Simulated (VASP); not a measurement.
Set up this calculation in VASP 6.6.1, as the native input.

```
Task                   : relaxation of cell and atoms
Functional             : LDA
Potentials or basis    : VASP PAW LDA potentials, release 64 (Ti_sv, Al)
Cutoff                 : 600 eV
k mesh                 : 12 × 12 × 10
Occupations            : gaussian, width 0.1 eV
Spin                   : no spin polarisation
Dipole correction      : no
Further INCAR settings : ALGO = Normal; EDIFF = 1e-06; IBRION = 2; EDIFFG = -0.002; NSW = 100; ISIF = 3
```

The structure of TiAl lies in POSCAR:

```
TiAl
1.0
    2.8107518100      0.0000000000      0.0000000000
    0.0000000000      2.8107518100      0.0000000000
    0.0000000000      0.0000000000      4.0664219200
Ti Al
1 1
Direct
    0.5000000000      0.5000000000      0.5000000000
    0.0000000000      0.0000000000      0.0000000000
```

These files were run (other wordings do the same):

INCAR

```
ALGO = Normal
EDIFF = 1E-6
EDIFFG = -0.002
ENCUT = 600
GGA = CA
IBRION = 2
ISIF = 3
ISMEAR = 0
LASPH = T
LCHARG = F
LREAL = F
LWAVE = F
NELM = 80
NSW = 100
PREC = Accurate
SIGMA = 0.1
```

KPOINTS

```
k-points
0
Gamma
  12 12 10
```

Potentials or basis: VASP PAW LDA potentials, release 64 (Ti_sv, Al).

The run is started by

```console
$ cat potpaw_LDA.64/Ti_sv/POTCAR potpaw_LDA.64/Al/POTCAR > POTCAR
$ mpirun -np 1 vasp_std > vasp.out
```

It gave:

* Relaxed volume: 15.31 Å³/atom
* Relaxed cell: a = 2.768 Å, b = 2.768 Å, c = 3.996 Å, α = 90.00°, β = 90.00°, γ = 90.00°
* Space group after relaxing (to 0.1 Å): P4/mmm (No. 123)
* Energy gained by relaxing: 13.5 meV/atom
* Ionic steps: 13
* Pressure after relaxing: 0.0 GPa
* Band gap on the k mesh: zero (an odd number of electrons rules out a gap without spin polarisation)

Run time: 2.2 min on 1 thread of Intel(R) Xeon(R) 6975P-C (Granite Rapids), on a shared host, peak memory 0.21 GiB.
